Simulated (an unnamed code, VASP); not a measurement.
**Two plane-wave programs on Lu2NF3**

Contents of INCAR:

```
PREC = Accurate
ENCUT = 600
EDIFF = 1E-7
ISMEAR = 0
SIGMA = 0.02
LREAL = False
LASPH = True
NELM = 80
ALGO = Normal
ISIF = 3
LWAVE = False
LCHARG = False
GGA = PE
IBRION = 2
NSW = 100
EDIFFG = -0.01
```

The input KPOINTS:

```
Automatic mesh
0
Gamma
  8 8 6
```

POSCAR

```
Lu2NF3
1.0
    3.9013781411      0.0000000000      0.0000000000
    0.0000000000      3.9013781411      0.0000000000
    0.0000000000      0.0000000000      5.5521768263
Lu N F
2 1 3
Direct
    0.0000000000      0.5000000000      0.8023903394
    0.5000000000      0.0000000000      0.1976096606
    0.0000000000      0.0000000000      0.0000000000
    0.5000000000      0.5000000000      0.0000000000
    0.0000000000      0.5000000000      0.4172801700
    0.5000000000      0.0000000000      0.5827198300
```

Input for the unnamed code:

```yaml
crystal:
  lattice:
    - [3.9013781411, 0.0, 0.0]
    - [0.0, 3.9013781411, 0.0]
    - [0.0, 0.0, 5.5521768263]
  atoms:
    - { symbol: Lu, position: [0.0, 0.5, 0.8023903394] }
    - { symbol: Lu, position: [0.5, 0.0, 0.1976096606] }
    - { symbol: "N", position: [0.0, 0.0, 0.0] }
    - { symbol: F, position: [0.5, 0.5, 0.0] }
    - { symbol: F, position: [0.0, 0.5, 0.41728017] }
    - { symbol: F, position: [0.5, 0.0, 0.58271983] }
basis:
  ecutwfc: 420
kpoints:
  mp_grid: { grid: [8, 8, 6] }
hamiltonian:
  xc: pbe
scf:
  occupations: { method: gaussian, width: 0.02 }
output:
  forces: true
  stress: true
  eigenvalues: true
relax:
  adjacent_minimum: "off"
  f_tol: 0.01
  max_steps: 80
  cell: { stress_tol: 0.05 }
```

Change from the starting cell: species swapped into the Zr2CuSb3 type (P-4m2, No. 115).

Alike in both runs: task relaxation of cell and atoms; functional PBE; k mesh 8 × 8 × 6; occupations gaussian, width 0.02 eV; no spin polarisation.

```csv
,VASP,unnamed code
version,VASP 6.6.1,unnamed code
potentials or method,"VASP PAW PBE potentials, release 64 (Lu, N, F)","scalar-relativistic, plane waves, PAW"
plane-wave cutoff (eV),600,420
valence electrons in the cell,76,76
```

The unnamed code gave:

| Property | Result |
| --- | --- |
| gap on the k mesh at the Fermi level, each at its own relaxed structure (eV) | 1.56 |
| relaxed volume (Å³/atom) | 14.12 |
| relaxed length of the cell vector where the two differ most in proportion (Å) | 5.546 |

Problem. What did VASP give for the same quantities?

Solution. gap on the k mesh at the Fermi level, each at its own relaxed structure (eV): 1.50; relaxed volume (Å³/atom): 14.11; relaxed length of the cell vector where the two differ most in proportion (Å): 5.566.

Neither program's run includes spin-orbit coupling.

Time and hardware:

- unnamed code: 247 s of wall time on 1 thread of an Arm Neoverse V2, started by `dft run input.yaml --threads 1 --pin off --max-ram 2560MiB --backend cpu --events-out ev --progress --plain --runs-dir out`.

Each run was timed once on a host shared with other jobs, which can slow it. The unnamed code's time covers its whole relaxation, of 7 steps. The unnamed code was a development build. These times show the scale of the cost.
